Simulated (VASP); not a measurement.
# LuTl2 (I4/mmm) in VASP: single point with r2SCAN

Aim: the single point of LuTl2 with r2SCAN.

All numbers are computed with VASP 6.6.1; they aren't measurements. Logs are shortened: lines on timing, memory, paths and dates and some standing lists are left out, and cuts for length are marked.

## Step 1: The cell of the first run

The structure is tetragonal, space group I4/mmm (No. 139). Conventional cell: a = 3.641 Å, b = 3.641 Å, c = 12.891 Å, α = 90.00°, β = 90.00°, γ = 90.00°. Within 4.4 Å of Lu (site symmetry 4/mmm) lie 10 Tl at 3.36 to 4.29 Å and 4 Lu at 3.64 Å. Tl (site symmetry 4mm) has 9 Tl at 3.35 to 4.31 Å and 5 Lu at 3.36 to 4.29 Å within 4.4 Å.

## Step 2: Single point, r2SCAN

POSCAR reads:

```
LuTl2
1.0
    0.0000000000      3.6413390000      0.0000000000
    3.6413390000      0.0000000000      0.0000000000
    1.8206690000      1.8206690000     -6.4453690000
Lu Tl
1 2
Direct
    0.0000000000      0.0000000000      0.0000000000
    0.3330000000      0.3330000000      0.3340000000
    0.6670000000      0.6670000000      0.6660000000
```

INCAR.step1 reads:

```
SYSTEM = LuTl2
ALGO = Normal
EDIFF = 1E-4
ENCUT = 520
GGA = PE
ISMEAR = 1
LASPH = .TRUE.
LCHARG = .FALSE.
LREAL = .FALSE.
LWAVE = .TRUE.
NBANDS = 32
NELM = 100
PREC = Accurate
SIGMA = 0.0602
```

INCAR.step2 reads:

```
SYSTEM = LuTl2
ALGO = Normal
EDIFF = 1E-6
ENCUT = 520
ISIF = 2
ISMEAR = 1
ISTART = 1
LASPH = .TRUE.
LCHARG = .FALSE.
LMIXTAU = .TRUE.
LREAL = .FALSE.
LWAVE = .FALSE.
METAGGA = R2SCAN
NBANDS = 32
NELM = 100
PREC = Accurate
SIGMA = 0.0602
```

KPOINTS reads:

```
k-points
0
G
  10 10 10
  0 0 0
```

Potentials or basis: VASP PAW PBE potentials, release 64 (Lu, Tl_d).

Run with:

```console
cat potpaw_PBE.64/Lu/POTCAR potpaw_PBE.64/Tl_d/POTCAR > POTCAR
cp INCAR.step1 INCAR
mpirun -np 1 vasp_std > vasp.out
cp INCAR.step2 INCAR
mpirun -np 1 vasp_std > vasp.out
```

OUTCAR:

```text
SYSTEM = LuTl2
   EDIFF = 1E-6
   ENCUT = 520
   ISIF = 2
   ISMEAR = 1
   ISTART = 1
   LASPH = .TRUE.
   LREAL = .FALSE.
   METAGGA = R2SCAN
   NELM = 100
   PREC = Accurate

 ion  position               nearest neighbor table
   1  0.000  0.000  0.000-   2 3.36   3 3.36   3 3.36   3 3.36   2 3.36   2 3.36   3 3.36   2 3.36

   2  0.333  0.333  0.334-   3 3.35   3 3.35   3 3.35   3 3.35   1 3.36   1 3.36   1 3.36   1 3.36

   3  0.667  0.667  0.666-   2 3.35   2 3.35   2 3.35   2 3.35   1 3.36   1 3.36   1 3.36   1 3.36

  LATTYP: Found a body centered tetragonal cell.
 ALAT       =     3.6413390000
 C/A-ratio  =     3.5401092840

  Lattice vectors:

 A1 = (  -1.8206690000,   1.8206700000,   6.4453690000)
 A2 = (   1.8206700000,  -1.8206690000,   6.4453690000)
 A3 = (   1.8206690000,   1.8206690000,  -6.4453690000)

Analysis of symmetry for initial positions (statically):
=====================================================================
 Subroutine PRICEL returns:
 Original cell was already a primitive cell.

 Routine SETGRP: Setting up the symmetry group for a
 body centered tetragonal supercell.

 Subroutine GETGRP returns: Found 16 space group operations
 (whereof 16 operations were pure point group operations)
 out of a pool of 16 trial point group operations.

The static configuration has the point symmetry D_4h.

Analysis of symmetry for dynamics (positions and initial velocities):
=====================================================================
 Subroutine PRICEL returns:
 Original cell was already a primitive cell.

 Routine SETGRP: Setting up the symmetry group for a
 body centered tetragonal supercell.

 Subroutine GETGRP returns: Found 16 space group operations
 (whereof 16 operations were pure point group operations)
 out of a pool of 16 trial point group operations.

The dynamic configuration has the point symmetry D_4h.

 Subroutine INISYM returns: Found 16 space group operations
 (whereof 16 operations are pure point group operations),
 and found     1 'primitive' translations

----------------------------------------------------------------------------------------

[... 87 lines left out ...]
   ICHARG =      0    charge: 1-file 2-atom 10-const
   ISPIN  =      1    spin polarized calculation?
   LNONCOLLINEAR =      F non collinear calculations
   LSORBIT =      F    spin-orbit coupling
   LASPH  =      T    aspherical Exc in radial PAW
   ENCUT  =  520.0 eV  38.22 Ry    6.18 a.u.   6.77  6.77 12.90*2*pi/ulx,y,z
   NELM   =    100;   NELMIN=  2; NELMDL=  0     # of ELM steps
   EDIFF  = 0.1E-05   stopping-criterion for ELM
   LREAL  =      F    real-space projection
   EDIFFG = 0.1E-04   stopping-criterion for IOM
   NSW    =      0    number of steps for IOM
   IBRION =     -1    ionic relax: 0-MD 1-quasi-New 2-CG
   NFREE  =      0    steps in history (QN), initial steepest desc. (CG)
   ISIF   =      2    stress and relaxation
   ISYM   =      2    0-nonsym 1-usesym 2-fastsym
   POTIM  = 0.5000    time-step for ionic-motion
   TEBEG  =    0.0;   TEEND  =   0.0 temperature during run
   PSTRESS=    0.0 pullay stress
   NELECT =      51.0000    total number of electrons
   NUPDOWN=      -1.0000    fix difference up-down
   EMIN   =  10.00;   EMAX   =-10.00  energy-range for DOS
   EFERMI =   0.00;   METHOD = LEGACY
   ISMEAR =     1;   SIGMA  =   0.06  broadening in eV -4-tet -1-fermi 0-gaus
   EFERMI_NEDOS =   21; number of points for ismear=-14 and -15
   IALGO  =     38    algorithm
   IMIX   =      4    mixing-type and parameters
     AMIX     =   0.40;   BMIX     =  1.00
     AMIX_MAG =   1.60;   BMIX_MAG =  1.00
  volume/ion in A,a.u.               =      28.49       192.24
  Fermi-wavevector in a.u.,A,eV,Ry     =   1.378293  2.604596 25.846874  1.899692
  Thomas-Fermi vector in A             =   2.503368
   LORBIT       =      0    0 simple, 1 ext, 2 COOP (PROOUT), +10 PAW based schemes
   METAGGA = R2SCAN    functional components
   LHFCALC =     F    Hartree Fock is set to
   AEXX    =    0.0000 exact exchange contribution
   IVDW    =     0    specifies the selected vdW correction
   LEPSILON=     F    determine dielectric tensor
   LRPA    =     F    only Hartree local field effects (RPA)
 non-spin polarized calculation
 Methfessel and Paxton  Order N= 1 SIGMA  =   0.06
  energy-cutoff  :      520.00
  volume of cell :       85.46
 maximum number of plane-waves:      2332
   NGX = 13   NGY = 13   NGZ = 25

 number of electron      50.9999998 magnetization

 Free energy of the ion-electron system (eV)
  ---------------------------------------------------
  ext. energy  EPLUGINS =         0.00000000
  ---------------------------------------------------
  free energy    TOTEN  =      -144.56642409 eV

  energy without entropy =     -144.56544378  energy(sigma->0) =     -144.56609732

 E-fermi :   5.3961     XC(G=0): -11.2465

 val. band max:        5.3929570227   @ k =  -0.4000   0.0000   0.1000
 cond. band min:       5.3983014178   @ k =  -0.1000   0.0000   0.2000
 fundamental gap:      0.0053443951
 Fermi energy:         5.3960828574

 k-point     1 :       0.0000    0.0000    0.0000
  band No.  band energies     occupation
      1     -53.5878      2.00000
      2     -23.6553      2.00000
      3     -23.4527      2.00000
      4     -23.4525      2.00000
      5      -6.9394      2.00000
      6      -6.8109      2.00000
[... 829 lines left out ...]
     31       8.8528      0.00000
     32      10.3765      0.00000

 [... further k-points ...]

------------------------ aborting loop because EDIFF is reached ----------------------------------------

  FORCE on cell =-STRESS in cart. coord.  units (eV):
  Direction    XX          YY          ZZ          XY          YZ          ZX
  --------------------------------------------------------------------------------------
  -------------------------------------------------------------------------------------
  Total       -1.2393886     -1.2393886     -1.9392366     -0.0000000     -0.0000002     -0.0000002
  in kB      -23.2352881    -23.2352881    -36.3556039     -0.0000000     -0.0000028     -0.0000028
  external PRESSURE =     -27.6087267 kB  Pullay stress =       0.0000000 kB

 VOLUME and BASIS-vectors are now :
 -----------------------------------------------------------------------------
  energy-cutoff  :      520.00
  volume of cell :       85.46
      direct lattice vectors                 reciprocal lattice vectors
     0.000000000  3.641339000  0.000000000     0.000000000  0.274624252  0.077575056
     3.641339000  0.000000000  0.000000000     0.274624252  0.000000000  0.077575056
     1.820669000  1.820669000 -6.445369000     0.000000000  0.000000000 -0.155150155

 POSITION                                       TOTAL-FORCE (eV/Angst)
 -----------------------------------------------------------------------------------
      0.00000      0.00000      0.00000         0.000000     -0.000000      0.000000
      1.82067      1.82067     -2.15275         0.000000      0.000000      0.134285
      3.64134      3.64134     -4.29262        -0.000000     -0.000000     -0.134285
 -----------------------------------------------------------------------------------
    total drift:                               -0.000000     -0.000000      0.000000

  FREE ENERGIE OF THE ION-ELECTRON SYSTEM (eV)
  ---------------------------------------------------
  free  energy   TOTEN  =      -144.5664240895 eV

  energy  without entropy=     -144.5654437809  energy(sigma->0) =     -144.56609732
```

Wall time 20 min (1 thread of Intel Xeon 8481C, shared host); peak memory 0.41 GiB.

What came out:

```
Free energy            : -144.5664 eV
Pressure               : -2.8 GPa
Largest force          : 0.134 eV/Å
Band gap on the k mesh : zero (an odd number of electrons rules out a gap without spin polarisation)
```

Forces on the atoms (eV/Å):
```
Lu   0.000  0.000  0.000
Tl   0.000  0.000  0.134
Tl   0.000  0.000 -0.134
```

Caveat: the PAW data sets were made with another functional, which shifts forces and pressure a little; spin-orbit coupling is left out, which moves the levels of the heavy elements.
